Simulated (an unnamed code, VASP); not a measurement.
**CdS: VASP beside the unnamed code**

INCAR

```
SYSTEM = CdS
ALGO = Normal
EDIFF = 1E-7
EDIFFG = -0.01
ENCUT = 600
GGA = PE
IBRION = 2
ISIF = 3
ISMEAR = 0
LASPH = .True.
LCHARG = .False.
LREAL = .False.
LWAVE = .False.
NELM = 100
NSW = 65
PREC = Accurate
SIGMA = 0.02
```

The input KPOINTS:

```
k-points
0
Gamma
  12 12 3
  0 0 0
```

POSCAR

```
CdS
1.0
    4.1965133868      0.0000000000      0.0000000000
   -2.0982566934      3.6342872003      0.0000000000
    0.0000000000      0.0000000000     10.2439762692
Cd S
3 3
Direct
    0.0000000000      0.0000000000      0.0000000000
    0.3333333333      0.6666666667      0.3333333333
    0.6666666667      0.3333333333      0.6666666667
    0.0000000000      0.0000000000      0.2500000000
    0.3333333333      0.6666666667      0.5833333333
    0.6666666667      0.3333333333      0.9166666667
```

Input for the unnamed code:

```yaml
crystal:
  lattice:
    - [4.1965133868, 0.0, 0.0]
    - [-2.0982566934, 3.6342872003, 0.0]
    - [0.0, 0.0, 10.2439762692]
  atoms:
    - { symbol: Cd, position: [0.0, 0.0, 0.0] }
    - { symbol: S, position: [0.0, 0.0, 0.25] }
    - { symbol: Cd, position: [0.3333333333, 0.6666666667, 0.3333333333] }
    - { symbol: S, position: [0.3333333333, 0.6666666667, 0.5833333333] }
    - { symbol: Cd, position: [0.6666666667, 0.3333333333, 0.6666666667] }
    - { symbol: S, position: [0.6666666667, 0.3333333333, 0.9166666667] }
basis:
  ecutwfc: 420
kpoints:
  mp_grid: { grid: [12, 12, 3] }
hamiltonian:
  xc: pbe
scf:
  occupations: { method: gaussian, width: 0.02 }
output:
  forces: true
  stress: true
  eigenvalues: true
  populations: true
relax:
  adjacent_minimum: "off"
  f_tol: 0.01
  max_steps: 45
  cell: { stress_tol: 0.05 }
```

Alike in both runs: task relaxation of cell and atoms; functional PBE; k mesh 12 × 12 × 3; occupations gaussian, width 0.02 eV; no spin polarisation.

```csv
,VASP,unnamed code
version,VASP 6.6.1,unnamed code
potentials or method,"VASP PAW PBE potentials, release 64 (Cd, S)","scalar-relativistic, plane waves, PAW"
plane-wave cutoff (eV),600,420
valence electrons in the cell,54,78
```

|  | VASP | unnamed code | unnamed code less VASP |
| --- | --- | --- | --- |
| gap on the k mesh at the Fermi level, each at its own relaxed structure (eV) | 1.03 | 1.04 | +0.013 |
| relaxed volume (Å³/atom) | 26.16 | 26.02 | -0.138 |

VASP's potentials hold 54 valence electrons a cell and the unnamed code's 78, so a difference there can come from the potentials and not from the codes.

How long it took:

|  | VASP | unnamed code |
| --- | --- | --- |
| wall time | not given | 170 s |
| run on | 1 core | 1 thread |
| processor | Intel Xeon 8259CL | Arm Neoverse N1 |
| launch command | `mpirun -np 1 vasp_std > vasp.out` | `dft run input.yaml --threads 1 --pin off --max-ram 2560MiB --backend cpu --events-out ev --progress --plain --runs-dir out` |

Each run was timed once on a host shared with other jobs, which can slow it. The unnamed code's time covers its whole relaxation, of 3 steps. The unnamed code was a development build. These times show the scale of the cost.
